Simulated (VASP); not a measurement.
Input of a VASP 6.6.1 run:

File INCAR:

```
SYSTEM = Cr
PREC = Accurate
ENCUT = 520
EDIFF = 1E-6
ISMEAR = 0
SIGMA = 0.1
LREAL = .False.
LASPH = .True.
NELM = 80
ALGO = Normal
ISIF = 2
LWAVE = .False.
LCHARG = .False.
GGA = PS
NBANDS = 12
```

File KPOINTS:

```
Automatic mesh
0
Gamma
  20 20 20
  0 0 0
```

The input POSCAR:

```
Cr
1.0
    0.0000000000      1.7890692477      1.7890692477
    1.7890692477      0.0000000000      1.7890692477
    1.7890692477      1.7890692477      0.0000000000
Cr
1
Direct
    0.0000000000      0.0000000000      0.0000000000
```

Potentials or basis: VASP PAW PBE potentials, release 64 (Cr_pv).

The run is started by

```sh
$ cat potpaw_PBE.64/Cr_pv/POTCAR > POTCAR
$ mpirun -np 1 vasp_std > vasp.out
```

Question: Predict the band gap on the k mesh.

Answer: Zero (band 6 reaches 13.31 eV, above the bottom of band 7 at 10.23 eV).

Question: What does it give for the pressure?

Answer: -0.5 GPa.

Caveat: the PAW data sets were made with another functional, which shifts forces and pressure a little; the run has no spin polarisation. Spin polarisation is off, so any magnetic state and its effect on volume and gap are missing.

The PBEsol single point behind this needed 12 s on one MPI rank of Intel Xeon 6975P-C (Granite Rapids). The host was shared with other jobs.
